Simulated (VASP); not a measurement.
## BaF2: single point with r2SCAN

The system is BaF2.

```
CELL_PARAMETERS angstrom
0.00000 2.96815 2.96815
2.96815 0.00000 2.96815
2.96815 2.96815 0.00000
ATOMIC_POSITIONS crystal
Ba 0.00000 0.00000 0.00000
F 0.25000 0.25000 0.25000
F 0.75000 0.75000 0.75000
```

```
Program                : VASP 6.6.1
Task                   : single point
Functional             : r2SCAN
Potentials or basis    : VASP PAW PBE potentials, release 64 (Ba_sv, F_h)
Cutoff                 : 1490 eV
k mesh                 : 6 × 6 × 6
Occupations            : gaussian, width 0.02 eV
Spin                   : no spin polarisation
Dipole correction      : no
Further INCAR settings : ALGO = Normal; EDIFF = 1e-06; NBANDS = 19
```

The pressure is 12.3 GPa. The band gap on the k mesh is 7.90 eV (least direct gap 8.05 eV).

Levels at points of the mesh, in eV from the valence-band top:
```
           k point  band 10  band 11  band 12  band 13  band 14  band 15
(0.00, 0.00, 0.00)    -0.15    -0.15    -0.15     7.90    10.39    10.39
(0.50, 0.00, 0.00)    -0.34    -0.13    -0.13    10.38    10.38    10.60
(0.50, 0.50, 0.00)    -0.29    -0.18    -0.18     7.90    10.55    12.20
```

Run time: 12 min on 1 thread of Intel(R) Xeon(R) Platinum 8259CL CPU @ 2.50GHz (Skylake/Cascade Lake), on a shared host, peak memory 0.48 GiB.

Caveat: the cell stands under pressure; the PAW data sets were made with another functional, which shifts forces and pressure a little; spin-orbit coupling is left out, which moves the levels of the heavy elements. A k mesh can miss the band edges.
